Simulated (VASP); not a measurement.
Set up this calculation in VASP 6.6.1, as the native input.

| Property | Result |
| --- | --- |
| Task | single point |
| Functional | PBEsol |
| Potentials or basis | VASP PAW PBE potentials, release 64 (Pb_d, O) |
| Cutoff | 520 eV |
| k mesh | 6 × 6 × 4 |
| Occupations | gaussian, width 0.05 eV |
| Spin | non-collinear spin, zero start, spin-orbit coupling |
| Starting moments | [[0.0, 0.0, 0.0], [0.0, 0.0, 0.0], [0.0, 0.0, 0.0], [0.0, 0.0, 0.0]] μB |
| Dipole correction | no |
| Further INCAR settings | ALGO = Normal; EDIFF = 1e-07; NBANDS = 54 |

The structure of PbO lies in POSCAR:

```
PbO
1.0
    3.9780804971      0.0000000000      0.0000000000
    0.0000000000      3.9780804971      0.0000000000
    0.0000000000      0.0000000000      5.0127125567
Pb O
2 2
Direct
    0.5000000000      0.0000000000      0.2368000000
    0.0000000000      0.5000000000      0.7632000000
    0.0000000000      0.0000000000      0.0000000000
    0.5000000000      0.5000000000      0.0000000000
```

These files were run (other wordings do the same):

INCAR

```
PREC = Accurate
ENCUT = 520
EDIFF = 1E-7
ISMEAR = 0
SIGMA = 0.05
LREAL = F
LASPH = T
NELM = 150
ALGO = Normal
ISIF = 2
LWAVE = F
LCHARG = F
MAGMOM = 0 0 0 0 0 0 0 0 0 0 0 0
LORBIT = 11
LSORBIT = T
GGA_COMPAT = F
LORBMOM = T
GGA = PS
NBANDS = 54
```

KPOINTS

```
regular mesh
0
Gamma
  6 6 4
```

Potentials or basis: VASP PAW PBE potentials, release 64 (Pb_d, O).

Command:

```sh
$ cat potpaw_PBE.64/Pb_d/POTCAR potpaw_PBE.64/O/POTCAR > POTCAR
$ mpirun -np 1 vasp_ncl > vasp.out
```

It gave:

```
Pressure                                              : 0.4 GPa
Largest force                                         : 0.052 eV/Å
Net moment                                            : 0.00 μB per cell
Valence electrons inside the program's atomic spheres : Pb 11.89; O 4.94
```

Caveat: the PAW data sets were made with another functional, which shifts forces and pressure a little.

Run time: 6.6 min on 1 thread of Intel Xeon 8481C, on a shared host, peak memory 0.44 GiB.
